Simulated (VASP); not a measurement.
# NiO2 (P6_3/mmc) in VASP: single point with r2SCAN

Aim: the single point of NiO2 with r2SCAN.

Program: VASP 6.6.1. These are calculated values, not measurements. Logs are shortened: lines on timing, memory, paths and dates and some standing lists are left out, and cuts for length are marked.

**1. The cell of the first run**

It takes space group P6_3/mmc (No. 194, hexagonal). Conventional cell: a = 2.912 Å, b = 2.912 Å, c = 10.555 Å, α = 90.00°, β = 90.00°, γ = 120.00°. Within 2.6 Å of Ni (site symmetry -3m) lie 6 O at 1.93 Å. Within 2.6 Å of O (site symmetry 3m) lie 3 Ni at 1.93 Å and 3 O at 2.52 Å.

**2. Single point, r2SCAN**

File POSCAR:

```
NiO2
1.0
    2.9121517351      0.0000000000      0.0000000000
   -1.4560758676      2.5219973823      0.0000000000
    0.0000000000      0.0000000000     10.5552700000
Ni O
2 4
Direct
    0.0000000000      0.0000000000      0.0000000000
    0.0000000000      0.0000000000      0.5000000000
    0.6666666700      0.3333333300      0.0890790000
    0.6666666700      0.3333333300      0.4109210000
    0.3333333300      0.6666666700      0.9109210000
    0.3333333300      0.6666666700      0.5890790000
```

File INCAR.step1:

```
PREC = Accurate
ENCUT = 770
ISMEAR = 0
SIGMA = 0.02
LREAL = F
LASPH = T
NELM = 120
NBANDS = 39
GGA = PE
ALGO = Normal
EDIFF = 1E-5
LWAVE = T
LCHARG = F
GGA_COMPAT = F
```

File INCAR.step2:

```
PREC = Accurate
ENCUT = 770
EDIFF = 1E-6
ISMEAR = 0
SIGMA = 0.02
LREAL = F
LASPH = T
NELM = 120
ALGO = Normal
ISIF = 2
LWAVE = F
LCHARG = T
METAGGA = R2SCAN
LMIXTAU = T
LELF = T
LVHAR = T
NBANDS = 39
ISTART = 1
GGA_COMPAT = F
```

File KPOINTS:

```
regular mesh
0
Gamma
  12 12 4
```

Potentials or basis: VASP PAW PBE potentials, release 64 (Ni_sv_GW, O).

On the command line:

```sh
> cat potpaw_PBE.64/Ni_sv_GW/POTCAR potpaw_PBE.64/O/POTCAR > POTCAR
> cp INCAR.step1 INCAR
> mpirun -np 1 vasp_std > vasp.out
> cp INCAR.step2 INCAR
> mpirun -np 1 vasp_std > vasp.out
```

OUTCAR:

```text
PREC = Accurate
   ENCUT = 770
   EDIFF = 1E-6
   ISMEAR = 0
   LREAL = F
   LASPH = T
   NELM = 120
   ISIF = 2
   METAGGA = R2SCAN
   ISTART = 1

 ion  position               nearest neighbor table
   1  0.000  0.000  0.000-   3 1.93   5 1.93   3 1.93   5 1.93   3 1.93   5 1.93
   2  0.000  0.000  0.500-   4 1.93   6 1.93   4 1.93   6 1.93   4 1.93   6 1.93
   3  0.667  0.333  0.089-   1 1.93   1 1.93   1 1.93
   4  0.667  0.333  0.411-   2 1.93   2 1.93   2 1.93
   5  0.333  0.667  0.911-   1 1.93   1 1.93   1 1.93
   6  0.333  0.667  0.589-   2 1.93   2 1.93   2 1.93

  LATTYP: Found a hexagonal cell.
 ALAT       =     2.9121517351
 C/A-ratio  =     3.6245604488

  Lattice vectors:

 A1 = (   2.9121517351,   0.0000000000,   0.0000000000)
 A2 = (  -1.4560758676,   2.5219973823,   0.0000000000)
 A3 = (   0.0000000000,   0.0000000000,  10.5552700000)

Analysis of symmetry for initial positions (statically):
=====================================================================
 Subroutine PRICEL returns:
 Original cell was already a primitive cell.

 Routine SETGRP: Setting up the symmetry group for a
 hexagonal supercell.

 Subroutine GETGRP returns: Found 24 space group operations
 (whereof 12 operations were pure point group operations)
 out of a pool of 24 trial point group operations.

The static configuration has the point symmetry D_3d.
 The point group associated with its full space group is D_6h.

Analysis of symmetry for dynamics (positions and initial velocities):
=====================================================================
 Subroutine PRICEL returns:
 Original cell was already a primitive cell.

 Routine SETGRP: Setting up the symmetry group for a
 hexagonal supercell.

 Subroutine GETGRP returns: Found 24 space group operations
 (whereof 12 operations were pure point group operations)
 out of a pool of 24 trial point group operations.

The dynamic configuration has the point symmetry D_3d.
 The point group associated with its full space group is D_6h.

 Subroutine INISYM returns: Found 24 space group operations
 (whereof 12 operations are pure point group operations),
 and found     1 'primitive' translations

----------------------------------------------------------------------------------------

                                     Primitive cell

  volume of cell :      77.5225

  direct lattice vectors                    reciprocal lattice vectors
     2.912151735  0.000000000  0.000000000     0.343388701  0.198255559  0.000000000
    -1.456075868  2.521997382  0.000000000     0.000000000  0.396511117  0.000000000
     0.000000000  0.000000000 10.555270000     0.000000000  0.000000000  0.094739405

  length of vectors
     2.912151735  2.912151735 10.555270000     0.396511117  0.396511117  0.094739405

  position of ions in fractional coordinates (direct lattice)
     0.000000000  0.000000000  0.000000000
     0.000000000  0.000000000  0.500000000
     0.666666670  0.333333330  0.089079000
     0.666666670  0.333333330  0.410921000
     0.333333330  0.666666670  0.910921000
     0.333333330  0.666666670  0.589079000

  ion indices of the primitive-cell ions
   primitive index   ion index
                 1           1
                 2           2
                 3           3
                 4           4
                 5           5
                 6           6

----------------------------------------------------------------------------------------

 KPOINTS: regular mesh

Automatic generation of k-mesh.
 Grid dimensions read from file:
 generate k-points for:   12   12    4

 Generating k-lattice:

  Cartesian coordinates                     Fractional coordinates (reciprocal lattice)
     0.028615725  0.016521297  0.000000000     0.083333333  0.000000000  0.000000000
     0.000000000  0.033042593  0.000000000     0.000000000  0.083333333  0.000000000
     0.000000000  0.000000000  0.023684851     0.000000000  0.000000000  0.250000000

  Length of vectors
     0.033042593  0.033042593  0.023684851

  Shift w.r.t. Gamma in fractional coordinates (k-lattice)
     0.000000000  0.000000000  0.000000000

 Subroutine IBZKPT returns following result:
 ===========================================

 Found     57 irreducible k-points:

 Following reciprocal coordinates:
            Coordinates               Weight
  0.000000  0.000000  0.000000      1.000000
  0.083333  0.000000  0.000000      6.000000
  0.166667  0.000000  0.000000      6.000000
  0.250000  0.000000  0.000000      6.000000
  0.333333  0.000000  0.000000      6.000000
  0.416667  0.000000  0.000000      6.000000
[... 16 lines left out ...]
  0.250000  0.000000  0.250000     12.000000
  0.333333  0.000000  0.250000     12.000000
 [... further k-points ...]
   k-points           NKPTS =     57   k-points in BZ     NKDIM =     57   number of bands    NBANDS=     39
   number of dos      NEDOS =    301   number of ions     NIONS =      6
   total plane-waves  NPLWV =  75264
   dimension x,y,z NGX =    28 NGY =   28 NGZ =   96
   dimension x,y,z NGXF=    56 NGYF=   56 NGZF=  192
   ions per type =               2   4
   NGX,Y,Z   is equivalent  to a cutoff of  15.98, 15.98, 15.12 a.u.
   NGXF,Y,Z  is equivalent  to a cutoff of  31.97, 31.97, 30.24 a.u.
 SYSTEM =  unknown system
   PREC   = accura    normal or accurate (medium, high low for compatibility)
   ISTART =      1    job   : 0-new  1-cont  2-samecut
   ICHARG =      0    charge: 1-file 2-atom 10-const
   ISPIN  =      1    spin polarized calculation?
   LNONCOLLINEAR =      F non collinear calculations
   LSORBIT =      F    spin-orbit coupling
   LASPH  =      T    aspherical Exc in radial PAW
   ENCUT  =  770.0 eV  56.59 Ry    7.52 a.u.   6.59  6.59 23.88*2*pi/ulx,y,z
   NELM   =    120;   NELMIN=  2; NELMDL=  0     # of ELM steps
   EDIFF  = 0.1E-05   stopping-criterion for ELM
   LREAL  =      F    real-space projection
   EDIFFG = 0.1E-04   stopping-criterion for IOM
   NSW    =      0    number of steps for IOM
   IBRION =     -1    ionic relax: 0-MD 1-quasi-New 2-CG
   NFREE  =      0    steps in history (QN), initial steepest desc. (CG)
   ISIF   =      2    stress and relaxation
   ISYM   =      2    0-nonsym 1-usesym 2-fastsym
   POTIM  = 0.5000    time-step for ionic-motion
   TEBEG  =    0.0;   TEEND  =   0.0 temperature during run
   PSTRESS=    0.0 pullay stress
   NELECT =      60.0000    total number of electrons
   NUPDOWN=      -1.0000    fix difference up-down
   EMIN   =  10.00;   EMAX   =-10.00  energy-range for DOS
   EFERMI =   0.00;   METHOD = LEGACY
   ISMEAR =     0;   SIGMA  =   0.02  broadening in eV -4-tet -1-fermi 0-gaus
   EFERMI_NEDOS =   21; number of points for ismear=-14 and -15
   IALGO  =     38    algorithm
   IMIX   =      4    mixing-type and parameters
     AMIX     =   0.40;   BMIX     =  1.00
     AMIX_MAG =   1.60;   BMIX_MAG =  1.00
  volume/ion in A,a.u.               =      12.92        87.19
  Fermi-wavevector in a.u.,A,eV,Ry     =   1.503082  2.840413 30.739025  2.259255
  Thomas-Fermi vector in A             =   2.614238
   LORBIT       =      0    0 simple, 1 ext, 2 COOP (PROOUT), +10 PAW based schemes
   METAGGA = R2SCAN    functional components
   LHFCALC =     F    Hartree Fock is set to
   AEXX    =    0.0000 exact exchange contribution
   IVDW    =     0    specifies the selected vdW correction
   LEPSILON=     F    determine dielectric tensor
   LRPA    =     F    only Hartree local field effects (RPA)
 non-spin polarized calculation
 Gauss-broadening in eV      SIGMA  =   0.02
  energy-cutoff  :      770.00
  volume of cell :       77.52
 maximum number of plane-waves:      3815
 NGX is ok and might be reduce to    28
   NGX = 13   NGY = 13   NGZ = 47

 number of electron      59.9999992 magnetization

 Free energy of the ion-electron system (eV)
  ---------------------------------------------------
  ext. energy  EPLUGINS =         0.00000000
  ---------------------------------------------------
  free energy    TOTEN  =       -54.64355190 eV

  energy without entropy =      -54.64355190  energy(sigma->0) =      -54.64355190

 E-fermi :  -0.1563     XC(G=0): -10.2114

 val. band max:       -0.4619885453   @ k =   0.0833   0.0833   0.0000
 cond. band min:       0.9355950344   @ k =   0.2500   0.0000   0.0000
 fundamental gap:      1.3975835798
 Fermi energy:        -0.1563306963

 k-point     1 :       0.0000    0.0000    0.0000
  band No.  band energies     occupation
      1    -107.9796      2.00000
      2    -107.9795      2.00000
      3     -66.9442      2.00000
      4     -66.9442      2.00000
      5     -66.9442      2.00000
      6     -66.9442      2.00000
[... 31 lines left out ...]
     38      11.1224      0.00000
     39      12.9457      0.00000

 k-point     2 :       0.0833    0.0000    0.0000
  band No.  band energies     occupation
      1    -107.9794      2.00000
      2    -107.9794      2.00000
      3     -66.9462      2.00000
      4     -66.9462      2.00000
      5     -66.9447      2.00000
      6     -66.9447      2.00000
[... 31 lines left out ...]
     38      11.4285      0.00000
     39      13.0667      0.00000

 k-point     3 :       0.1667    0.0000    0.0000
  band No.  band energies     occupation
      1    -107.9790      2.00000
      2    -107.9789      2.00000
      3     -66.9517      2.00000
      4     -66.9517      2.00000
      5     -66.9461      2.00000
      6     -66.9460      2.00000
[... 31 lines left out ...]
     38      12.2062      0.00000
     39      13.2823      0.00000

 k-point     4 :       0.2500    0.0000    0.0000
  band No.  band energies     occupation
      1    -107.9783      2.00000
      2    -107.9783      2.00000
      3     -66.9591      2.00000
      4     -66.9591      2.00000
      5     -66.9479      2.00000
      6     -66.9478      2.00000
[... 31 lines left out ...]
     38      13.1130      0.00000
     39      13.5017      0.00000
[... 754 lines left out ...]
     38      11.9181      0.00000
     39      13.4664      0.00000

 k-point    23 :       0.2500    0.0000    0.2500
  band No.  band energies     occupation
      1    -107.9783      2.00000
      2    -107.9783      2.00000
      3     -66.9591      2.00000
      4     -66.9591      2.00000
      5     -66.9479      2.00000
      6     -66.9478      2.00000
[... 31 lines left out ...]
     38      12.6500      0.00000
     39      13.9437      0.00000

 k-point    24 :       0.3333    0.0000    0.2500
  band No.  band energies     occupation
      1    -107.9777      2.00000
      2    -107.9777      2.00000
      3     -66.9665      2.00000
      4     -66.9665      2.00000
      5     -66.9497      2.00000
      6     -66.9497      2.00000
[... 31 lines left out ...]
     38      13.0591      0.00000
     39      14.0687      0.00000

 [... further k-points ...]
[... 5 lines left out ...]
  --------------------------------------------------------------------------------------
  -------------------------------------------------------------------------------------
  Total       -9.6606928     -9.6606928     -3.7614993      0.0000000     -0.0000000      0.0000000
  in kB     -199.6599119   -199.6599119    -77.7398309      0.0000000     -0.0000000      0.0000000
  external PRESSURE =    -159.0198849 kB  Pullay stress =       0.0000000 kB

 VOLUME and BASIS-vectors are now :
 -----------------------------------------------------------------------------
  energy-cutoff  :      770.00
  volume of cell :       77.52
      direct lattice vectors                 reciprocal lattice vectors
     2.912151735  0.000000000  0.000000000     0.343388701  0.198255559  0.000000000
    -1.456075868  2.521997382  0.000000000     0.000000000  0.396511117  0.000000000
     0.000000000  0.000000000 10.555270000     0.000000000  0.000000000  0.094739405

 POSITION                                       TOTAL-FORCE (eV/Angst)
 -----------------------------------------------------------------------------------
      0.00000      0.00000      0.00000        -0.000000     -0.000000      0.000000
      0.00000      0.00000      5.27764        -0.000000     -0.000000      0.000000
      1.45608      0.84067      0.94025        -0.000000     -0.000000     -0.925009
      1.45608      0.84067      4.33738         0.000000      0.000000      0.925009
     -0.00000      1.68133      9.61502         0.000000      0.000000      0.925009
     -0.00000      1.68133      6.21789         0.000000      0.000000     -0.925009
 -----------------------------------------------------------------------------------
    total drift:                               -0.000000     -0.000000      0.000000

  FREE ENERGIE OF THE ION-ELECTRON SYSTEM (eV)
  ---------------------------------------------------
  free  energy   TOTEN  =       -54.6435519019 eV

  energy  without entropy=      -54.6435519019  energy(sigma->0) =      -54.64355190
```

It took 16 min on 1 thread of Intel Xeon Platinum 8488C (Sapphire Rapids), shared host; peak memory 0.48 GiB.

What came out:

```yaml
Free_energy: -54.6436 eV
Pressure: -15.9 GPa
Largest_force: 0.925 eV/Å
Band_gap_on_the_k_mesh: 1.40 eV (least direct gap 1.50 eV)
```

Forces on the atoms (eV/Å):
```
Ni   0.000  0.000  0.000
Ni   0.000  0.000  0.000
O    0.000  0.000 -0.925
O    0.000  0.000  0.925
O    0.000  0.000  0.925
O    0.000  0.000 -0.925
```

Caveat: the stress differs along the axes, from -20 to -8 GPa; the PAW data sets were made with another functional, which shifts forces and pressure a little; the run has no spin polarisation.
